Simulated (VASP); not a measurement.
## Hf7O16 (a cell with a defect): electric field gradients with LDA

Hf7O16 (a cell with a defect):

```
Hf O
1.0
    -0.85866    5.18570    5.21387
     4.25934    0.00000    5.21387
     5.11800    5.18570    0.00000
Hf O
7 16
Cartesian
  5.4824 5.4002 6.3418
  3.3698 2.7270 1.5478
  7.5997 8.0218 6.7481
  2.9165 4.9651 4.1900
  8.2354 4.9896 4.1063
  0.8346 2.2814 3.6791
  5.0987 7.6125 8.9490
  1.8432 3.9379 2.5335
  6.2180 9.0533 7.8943
  2.1178 6.6489 5.1994
  7.0741 6.4435 5.3554
  2.4768 1.3352 2.8177
  6.6493 6.3988 7.8889
  1.5407 3.6825 5.0601
  6.4504 3.8592 5.2125
  0.0988 1.9719 1.6598
  4.4061 7.1012 6.8989
  4.3804 4.4034 0.8437
  3.6763 4.4464 6.1669
  4.1767 3.4413 3.5234
  8.4851 8.5404 8.7032
  4.7717 5.9593 4.3741
  4.0178 5.9137 9.2098
```

* Program: VASP 6.6.1
* Task: electric field gradients
* Functional: LDA
* Potentials or basis: VASP PAW LDA potentials, release 64 (Hf_pv, O)
* Cutoff: 520 eV
* k mesh: 3 × 3 × 3
* Occupations: fermi-dirac, width 0.01 eV
* Spin: collinear spin
* Starting moments: [0.0, 0.0, 0.0, 0.0, 0.0, 0.0, 0.0, 0.0, 0.5, 0.5, 0.0, 0.0, 0.0, 0.5, 0.0, 0.5, 0.0, 0.5, 0.0, 0.0, 0.0, 0.0, 0.5] μB
* Dipole correction: no
* Charge: -2
* Further INCAR settings: LREAL = Auto; ALGO = Normal; EDIFF = 1e-08; NBANDS = 104; NELECT = 168.0

```
Largest force                                         : 0.737 eV/Å
Net moment                                            : -2.00 μB per cell
Site moments                                          : Hf +0.01, +0.00, +0.02 (each value once); O -0.02, -0.05, -0.04, -0.01, -0.10, -0.40, -0.11, -0.45, -0.07, -0.18 (each value once) μB
Largest electric field gradient by atom               : Hf +138.6, +89.6, -106.4, -144.7, +121.0, +123.6, +218.4; O -8.4, +17.5, +10.9, -19.6, -25.9, -13.1, +13.9, +25.6, +110.2, +17.9, +81.5, +10.8, -13.5, +28.3, -13.9, +35.5 V/Å²
Valence electrons inside the program's atomic spheres : Hf 8.59, 8.58, 8.54, 8.60, 8.62 (each value once); O 5.08, 5.06, 5.07, 5.09, 4.92, 5.05, 4.93, 5.02 (each value once)
```

Forces in eV/Å, atoms in the order of the input:
```
Hf   0.030 -0.039 -0.128
Hf   0.053  0.278 -0.050
Hf   0.291  0.011  0.038
Hf   0.029 -0.085  0.101
Hf   0.091 -0.098  0.200
Hf  -0.078  0.043 -0.244
Hf   0.021 -0.044 -0.101
O    0.199  0.023  0.010
O    0.368 -0.399  0.336
O    0.077  0.152 -0.155
O   -0.228  0.008 -0.033
O    0.031  0.215  0.246
O   -0.226  0.042  0.000
O    0.434 -0.244 -0.209
O    0.020 -0.069 -0.026
O   -0.403  0.338  0.517
O   -0.090 -0.152  0.215
O   -0.428 -0.340 -0.349
O    0.044  0.005 -0.227
O   -0.021 -0.010 -0.113
O   -0.017  0.087 -0.107
O    0.005  0.059  0.216
O   -0.202  0.218 -0.139
```

Levels at points of the mesh, in eV from the Fermi level:
Spin up:
```tsv
k point	band 80	band 81	band 82	band 83	band 84	band 85	band 86	band 87
(0.00, 0.00, 0.00)	-0.36	-0.25	-0.18	-0.07	0.14	0.25	4.64	4.76
```
Spin down:
| k point | band 82 | band 83 | band 84 | band 85 | band 86 | band 87 | band 88 | band 89 |
| --- | --- | --- | --- | --- | --- | --- | --- | --- |
| (0.00, 0.00, 0.00) | -0.47 | -0.35 | -0.26 | -0.16 | 4.61 | 4.74 | 4.83 | 5.04 |

Electric field gradients, principal values (V/Å²):
```
atom    least    middle  greatest (by size)
1 Hf  -40.754   -97.864             138.617
2 Hf   -2.512   -87.090              89.602
3 Hf   35.284    71.097            -106.381
4 Hf   53.439    91.281            -144.720
5 Hf   -9.662  -111.386             121.048
6 Hf   -3.935  -119.626             123.562
7 Hf  -29.581  -188.826             218.407
 8 O    0.761     7.606              -8.367
 9 O   -1.599   -15.888              17.487
10 O   -0.035   -10.831              10.866
11 O    3.325    16.266             -19.591
12 O    9.600    16.313             -25.914
13 O    2.776    10.335             -13.111
14 O   -1.360   -12.525              13.886
15 O   -9.758   -15.836              25.594
16 O  -46.021   -64.223             110.244
17 O   -1.484   -16.416              17.900
18 O  -32.671   -48.815              81.485
19 O   -2.581    -8.238              10.819
20 O    2.668    10.808             -13.475
21 O   -8.554   -19.709              28.262
22 O    3.777    10.096             -13.872
23 O  -13.146   -22.308              35.454
```

Run time: 12 min on 4 MPI ranks on Intel(R) Xeon(R) Platinum 8488C (Sapphire Rapids) (shared host), peak memory 0.66 GiB a rank.

Caveat: the k points lie up to 0.37 Å⁻¹ apart; the cell carries a net charge on a neutralising background, which shifts energy and pressure; the cell is charged against a uniform background, so pressure and absolute levels hang on convention; without QUAD_EFG the Cq values of the log hold for a quadrupole moment of 1 mb, not for the nuclei; spin-orbit coupling is left out, which moves the levels of the heavy elements.
